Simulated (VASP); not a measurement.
YN, 2 atoms in the cell. It takes space group Pm-3m (No. 221, cubic). Conventional cell: a = 2.981 Å, b = 2.981 Å, c = 2.981 Å, α = 90.00°, β = 90.00°, γ = 90.00°. Y (site symmetry m-3m) has 8 N at 2.58 Å and 6 Y at 2.98 Å within 3.4 Å. Within 3.4 Å of N (site symmetry m-3m) lie 8 Y at 2.58 Å and 6 N at 2.98 Å. 

* Program: VASP 6.6.1
* Task: single point
* Functional: r2SCAN
* Potentials or basis: VASP PAW PBE potentials, release 64 (Y_sv, N)
* Cutoff: 660 eV
* k mesh: 6 × 6 × 6
* Occupations: fermi-dirac, width 0.02 eV
* Spin: no spin polarisation
* Dipole correction: no
* Further INCAR settings: ALGO = Normal; EDIFF = 1e-06; NBANDS = 15

Potentials or basis: VASP PAW PBE potentials, release 64 (Y_sv, N).

Launch:

```console
$ cat potpaw_PBE.64/Y_sv/POTCAR potpaw_PBE.64/N/POTCAR > POTCAR
$ cp INCAR.step1 INCAR
$ mpirun -np 1 vasp_std > vasp.out
$ cp INCAR.step2 INCAR
$ mpirun -np 1 vasp_std > vasp.out
```

Hardware: 1 thread of AMD EPYC 7R43 64-Core Processor (Zen 3), with other jobs on the host.

Q: How long does it take, and how much memory?

A: Wall time 51 s on 1 thread of AMD EPYC 7R43 64-Core Processor (Zen 3), with other jobs on the host, peak memory 0.15 GiB. Counts: k points 20.
